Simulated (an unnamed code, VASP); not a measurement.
# RuAu: VASP beside the unnamed code

```xyz
2
Lattice="3.1648 0.0000 0.0000 0.0000 3.1648 0.0000 0.0000 0.0000 3.1648" Properties=species:S:1:pos:R:3 pbc="T T T"
Ru    0.0000    0.0000    0.0000
Au    1.5824    1.5824    1.5824
```

Alike in both runs: task single point; functional B3LYP; k mesh 4 × 4 × 4; occupations fermi-dirac, width 0.05 eV; no spin polarisation.

|  | VASP | unnamed code |
| --- | --- | --- |
| version | VASP 6.6.1 | unnamed code |
| potentials or method | VASP PAW PBE potentials, release 64 (Ru_pv, Au) | unnamed-code PAW |
| plane-wave cutoff (eV) | 520 | 420 |
| valence electrons in the cell | 25 | 35 |

The unnamed code gave:

- gap on the k mesh at the Fermi level (eV): none
- pressure (GPa): 5.2

Estimate VASP's values.

gap on the k mesh at the Fermi level (eV): none; pressure (GPa): 5.9.

VASP's potentials were made for PBE, not for B3LYP. A gap of «none» marks a metal or a gap that the smearing closes. VASP's potentials hold 25 valence electrons a cell and the unnamed code's 35, so a difference there can come from the potentials and not from the codes.

The k mesh is coarse, so the values compare programs but aren't converged. Neither program's run includes spin-orbit coupling.

How long it took:

- unnamed code: 30 s of wall time on 1 NVIDIA H100 GPU, with 2 threads of an AMD EPYC 7R13 (Zen 3).

Each time is that of a single run on a shared host, so it is rough. A run may also have computed things that aren't shown. The unnamed code was a development build.
